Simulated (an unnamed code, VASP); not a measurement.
Two plane-wave programs on TiH

```
Ti H
1.0
     4.82831    0.00000    0.00000
    -2.41416    4.18144    0.00000
     0.00000    0.00000    2.78003
Ti H
3 3
Direct
  0.00000 0.00000 0.00000
  0.33333 0.66667 0.50000
  0.66667 0.33333 0.50000
  0.00000 0.50000 0.00000
  0.50000 0.00000 0.00000
  0.50000 0.50000 0.00000
```

Alike in both runs: functional r2SCAN; k mesh 6 × 6 × 6; occupations gaussian, width 0.1 eV; no spin polarisation.

The unnamed code relaxed the structure, and its values are those at the end. VASP's run is a single point on that final structure, the one shown.

|  | VASP | unnamed code |
| --- | --- | --- |
| version | VASP 6.6.1 | unnamed code |
| potentials or method | VASP PAW PBE potentials, release 64 (Ti_sv, H) | scalar-relativistic, plane waves, PAW |
| plane-wave cutoff (eV) | 520 | 500 |
| valence electrons in the cell | 39 | 39 |

|  | VASP | unnamed code | unnamed code less VASP |
| --- | --- | --- | --- |
| gap on the k mesh at the Fermi level (eV) | none | none | - |
| pressure (GPa) | 0.6 | 0.0 | -0.57 |

VASP's potentials were made for PBE, not for r2SCAN. A gap of «none» marks a metal or a gap that the smearing closes.

The k mesh is coarse, so the values compare programs but aren't converged.

How long it took:

- unnamed code: 15 s of wall time on 2 threads of an Arm Neoverse V2, started by `dft run input.yaml --threads 2 --pin off --max-ram 5120MiB --backend cpu --events-out ev --progress --plain --runs-dir out`.

Each run was timed once on a shared host, so it is rough. The unnamed code's time covers its whole relaxation, of 5 steps. The unnamed code was a development build. These times show the scale of the cost.
